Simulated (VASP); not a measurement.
Set up this calculation in VASP 6.6.1, as the native input.

```yaml
Task: molecular dynamics
Functional: PBE
Potentials_or_basis: VASP PAW PBE potentials, release 64 (Ca_sv, Mg, Sb, As)
Cutoff: 520 eV
k_mesh: 4 × 4 × 2
Occupations: fermi-dirac, width 0.05 eV
Spin: no spin polarisation
Dipole_correction: no
Further_INCAR_settings: ALGO = Normal; EDIFF = 1e-05; ISYM = 0; IBRION = 0; POTIM = 1.0; NSW = 40
```

The structure of CaMg2Sb2As lies in POSCAR:

```
CaMg2Sb2As
1.0
    4.8430390000     -0.0979730000     -0.0762260000
   -2.5063670000      4.2866850000      0.0347250000
   -0.1239900000     -0.0063630000      7.9684530000
Ca Mg Sb As
1 2 2 1
Direct
    0.0322780000      0.0236320000      0.0206930000
    0.3230590000      0.7088610000      0.6642520000
    0.6389960000      0.3480740000      0.4212210000
    0.2923310000      0.6546040000      0.2646520000
    0.6422730000      0.3030250000      0.7655100000
    0.1786390000      0.9981140000      0.4628220000
```

The input as run:

INCAR

```
PREC = Accurate
ENCUT = 520
EDIFF = 1E-5
ISMEAR = -1
SIGMA = 0.05
LREAL = False
LASPH = True
NELM = 100
ALGO = Normal
ISIF = 2
LWAVE = False
LCHARG = False
GGA = PE
IBRION = 0
NSW = 40
POTIM = 1.0
TEBEG = 900.0
TEEND = 900.0
ISYM = 0
NELMIN = 4
RANDOM_SEED = 934690 0 0
MDALGO = 1
ANDERSEN_PROB = 0.0
```

KPOINTS

```
regular mesh
0
Gamma
  4 4 2
```

Potentials or basis: VASP PAW PBE potentials, release 64 (Ca_sv, Mg, Sb, As).

Launch:

```bash
$ cat potpaw_PBE.64/Ca_sv/POTCAR potpaw_PBE.64/Mg/POTCAR potpaw_PBE.64/Sb/POTCAR potpaw_PBE.64/As/POTCAR > POTCAR
$ mpirun -np 1 vasp_std > vasp.out
```

It took 8.1 min on 1 thread of Intel(R) Xeon(R) 6975P-C (Granite Rapids), on a shared host, peak memory 0.41 GiB.
